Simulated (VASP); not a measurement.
Runs of VASP 6.6.1 on MgSnN. The structure is that of space group P-6m2 (No. 187), or close to it. The cells are those of the table. The cell was built from a structure type or drawn by symmetry, and may not be a known phase.

| task | cell | k mesh | gap on the mesh (eV) | pressure (GPa) | relaxed volume (Å³/atom) |
| --- | --- | --- | --- | --- | --- |
| relaxation of cell and atoms | relaxed from a = 3.551, b = 3.551, c = 4.828 Å, angles 90.0, 90.0, 120.0°, 3 atoms | 18 × 18 × 10 | none | 0.0 | 17.50 |
| single point | a = 3.550, b = 3.550, c = 4.818 Å, angles 90.0, 90.0, 120.0°, 3 atoms | 18 × 18 × 10 | none | (a) | - |
| relaxation of cell and atoms | relaxed from a = 4.489, b = 4.489, c = 4.229 Å, angles 90.0, 90.0, 120.0°, 3 atoms | 6 × 6 × 4 | none | 0.0 | (b) |
| single point | a = 3.551, b = 3.551, c = 4.828 Å, angles 90.0, 90.0, 120.0°, 3 atoms | 6 × 6 × 4 | none | -0.2 | - |
| single point | a = 4.489, b = 4.489, c = 4.229 Å, angles 90.0, 90.0, 120.0°, 3 atoms | 6 × 6 × 4 | none | -4.6 | - |

Alike in all rows: level PBE; potentials or basis VASP PAW PBE potentials, release 64 (Mg, Sn_d, N); no spin polarisation; cutoff (eV) 600; smearing gaussian 0.1 eV.

Fill in the values left out.

(a) -0.1; (b) 17.54.

Caveats: some runs use coarse meshes; spin-orbit coupling is left out, which moves the levels of the heavy elements; the volume moved by over 15 % at a fixed basis, so the end points are rough (at least some runs).

A k mesh can miss the band edges, and the runs leave out spin-orbit coupling on Sn.

A gap of «none» marks levels without a gap at the run's occupations.

Wall-clock times with 3 atoms in the input: PBE single point (3 runs), 31 s to 5 min each; PBE cell relaxation (2 runs), 5.8 to 7.9 min each. They ran on one MPI rank of Intel Xeon 8259CL. Launch command: `mpirun -np 1 vasp_std > vasp.out`. The times give a sense of scale, and aren't a controlled comparison. The hosts were shared with other jobs.
